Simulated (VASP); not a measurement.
Set up this calculation in VASP 6.6.1, as the native input.

- Task: single point
- Functional: LDA
- Potentials or basis: VASP PAW LDA potentials, release 64 (Li_sv)
- Cutoff: 520 eV
- k mesh: 3 × 3 × 3
- Occupations: gaussian, width 0.15 eV
- Spin: no spin polarisation
- Dipole correction: no
- Further INCAR settings: LREAL = Auto; ALGO = Normal; EDIFF = 1e-07; NBANDS = 40

The structure of Li (a cell with a defect) lies in POSCAR:

```
Li
1.0
    6.9800000000      0.0000000000      0.0000000000
    0.0000000000      6.9800000000      0.0000000000
    0.0000000000      0.0000000000      6.9800000000
Li
17
Direct
    0.0493926934     -0.0560406877     -0.1091459885
    0.5218395415      0.0025681948     -0.0083156160
   -0.0028820917      0.5170021490      0.0157699140
    0.0207597421      0.0094565903      0.5010895415
    0.2698862464      0.2476610315      0.2324446991
    0.5374055874      0.4973544413      0.0270206304
    0.4808422636     -0.0069206304      0.5221348138
    0.6878124642      0.2995802292      0.3598836676
    0.0225293696      0.5084057307      0.4880667622
    0.2422522923      0.7871885387      0.2223687679
    0.2660296562      0.2731810888      0.7595090258
    0.4549969914      0.5508623209      0.4751123209
    0.7566425501      0.7712550143      0.2594574499
    0.7569968481      0.2676191977      0.7506143266
    0.2944787966      0.7047948424      0.7736343840
    0.7460266476      0.7311636103      0.7265892550
   -0.1060524355      0.1443050143      0.1284283668
```

These files were run (other wordings do the same):

INCAR

```
PREC = Accurate ; ENCUT = 520
EDIFF = 1E-7 ; ISMEAR = 0
SIGMA = 0.15 ; LREAL = Auto
LASPH = True ; NELM = 60
ALGO = Normal ; ISIF = 2
LWAVE = False ; LCHARG = True
LELF = True ; LVHAR = True
NBANDS = 40
```

KPOINTS

```
regular mesh
0
Gamma
  3 3 3
```

Potentials or basis: VASP PAW LDA potentials, release 64 (Li_sv).

Command:

```bash
$ cat potpaw_LDA.64/Li_sv/POTCAR > POTCAR
$ mpirun -np 1 vasp_std > vasp.out
```

It gave:

```yaml
Largest_force: 0.021 eV/Å
Band_gap_on_the_k_mesh: zero (an odd number of electrons rules out a gap without spin polarisation)
```

It took 9 min on 1 thread of Oxide Virtual Turin-like Processor, with other jobs on the host, peak memory 0.3 GiB.
